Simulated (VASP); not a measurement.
Set up this calculation in VASP 6.6.1, as the native input.

- Task: single point
- Functional: LDA
- Potentials or basis: VASP PAW LDA potentials, release 64 (S, W_sv)
- Cutoff: 400 eV
- k mesh: 12 × 12 × 1
- Occupations: gaussian, width 0.04 eV
- Spin: no spin polarisation
- Dipole correction: yes
- Further INCAR settings: ALGO = Normal; EDIFF = 1e-06; NBANDS = 20; NELMDL = -8

The structure of WS2 lies in POSCAR:

```
WS2
1.0
    3.1557104396      0.0000000000      0.0000000000
   -1.5778552198      2.7329254076      0.0000000000
    0.0000000000      0.0000000000     24.3400000000
S W
2 1
Direct
    0.6666666667      0.3333333333      0.3085737805
    0.6666666667      0.3333333333      0.4359267746
    0.3333333333      0.6666666667      0.3722497313
```

The input as run:

INCAR

```
PREC     = Accurate       # precision mode
ENCUT    = 400            # plane-wave cutoff, eV
EDIFF    = 1E-6           # SCF threshold, eV
ISMEAR   = 0              # smearing method
SIGMA    = 0.04           # smearing width, eV
LREAL    = F              # projectors in reciprocal space
LASPH    = T              # aspherical terms in the spheres
NELM     = 120            # most SCF steps
ALGO     = Normal         # electronic algorithm
ISIF     = 2              # what is computed and relaxed
LWAVE    = F              # write WAVECAR
LCHARG   = F              # write CHGCAR
LDIPOL   = T            
IDIPOL   = 3            
DIPOL    = 0.5 0.5 0.372
GGA      = CA             # functional
NBANDS   = 20             # bands
GGA_COMPAT= F            
NELMDL   = -8
```

KPOINTS

```
regular mesh
0
Gamma
  12 12 1
```

Potentials or basis: VASP PAW LDA potentials, release 64 (S, W_sv).

The run is started by

```sh
$ cat potpaw_LDA.64/S/POTCAR potpaw_LDA.64/W_sv/POTCAR > POTCAR
$ mpirun -np 1 vasp_std > vasp.out
```

It gave:

| Item | Value |
| --- | --- |
| Largest force | 0.037 eV/Å |
| Band gap on the k mesh | 1.86 eV |

Caveat: spin-orbit coupling is left out, which moves the levels of the heavy elements.

It took 80 s on 1 thread of Intel Xeon 8481C, on a shared host, peak memory 0.25 GiB.
